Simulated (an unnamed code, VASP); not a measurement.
**Zr: VASP beside the unnamed code**

```
Zr
1.0
     0.00000    2.16480    2.07460
     2.16480    0.00000    2.07460
     2.16480    2.16480    0.00000
Zr
1
Cartesian
  0.0000 0.0000 0.0000
```

Change from the starting cell: strain -0.040 along x and y, -0.080 along z, atoms carried along.

Alike in both runs: task single point; functional PBEsol; k mesh 18 × 18 × 18; occupations gaussian, width 0.15 eV; no spin polarisation.

|  | VASP | unnamed code |
| --- | --- | --- |
| version | VASP 6.6.1 | unnamed code |
| potentials or method | VASP PAW PBE potentials, release 64 (Zr_sv) | scalar-relativistic, plane waves, PAW |
| plane-wave cutoff (eV) | 520 | 420 |
| valence electrons in the cell | 12 | 12 |

```tsv
	VASP	unnamed code	unnamed code less VASP
gap on the k mesh at the Fermi level (eV)	none	none	-
pressure (GPa)	16.1	16.0	-0.12
traceless stress, the component that is largest in VASP (GPa)	0.47	0.46	-0.008
```

VASP's potentials were made for PBE, not for PBEsol. A gap of «none» marks a metal or a gap that the smearing closes.
